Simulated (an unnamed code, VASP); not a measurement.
# One calculation of TeAs2, two programs

```
Te As
1.0
    -3.53843    3.61132    2.92048
     3.60296   -3.63373    3.02563
     3.48399    3.57929   -2.94758
Te As
2 4
Direct
  0.75349 0.24899 0.50059
  0.99626 0.00879 0.00051
  0.37670 0.62122 0.25295
  0.35678 0.11904 0.74383
  0.37300 0.62734 0.76338
  0.87002 0.62887 0.24902
```

Change from the starting cell: kmesh displaced: [1, 1, 1] Gamma-centred.

Alike in both runs: task single point; functional PBE; k mesh 1 × 1 × 1; occupations gaussian, width 0.1 eV; no spin polarisation.

```csv
,VASP,unnamed code
version,VASP 6.6.1,unnamed code
potentials or method,"VASP PAW PBE potentials, release 64 (Te, As), cutoff 520 eV","scalar-relativistic, plane waves, PAW"
valence electrons in the cell,32,92
```

|  | VASP | unnamed code | unnamed code less VASP |
| --- | --- | --- | --- |
| gap on the k mesh at the Fermi level (eV) | 1.95 | 1.96 | +0.005 |
| least direct gap on the mesh (eV) | 1.95 | 1.96 | +0.005 |
| pressure (GPa) | -15.6 | -15.6 | +0.05 |
| traceless stress, the component that is largest in VASP (GPa) | -6.35 | -6.34 | +0.009 |
| rms of the force components (eV/Å) | 0.255 | 0.252 | -0.0026 |

Atom by atom the forces differ by 0.003 eV/Å (rms over components). VASP's potentials hold 32 valence electrons a cell and the unnamed code's 92, so a difference there can come from the potentials and not from the codes.

The k mesh is coarse, so the values compare programs but aren't converged. Spin-orbit coupling is off throughout.

Cost of the runs:

- unnamed code: 1.4 s of wall time on 1 thread of an Intel Xeon at 2.7 GHz, started by `dft run input.yaml --threads 1 --pin off --max-ram 2560MiB --backend cpu --events-out ev --progress --plain --runs-dir out`.

Each time is that of a single run on a host shared with other jobs, which can slow it. A time includes anything else that the run computed. The unnamed code was a development build. These times show the scale of the cost.
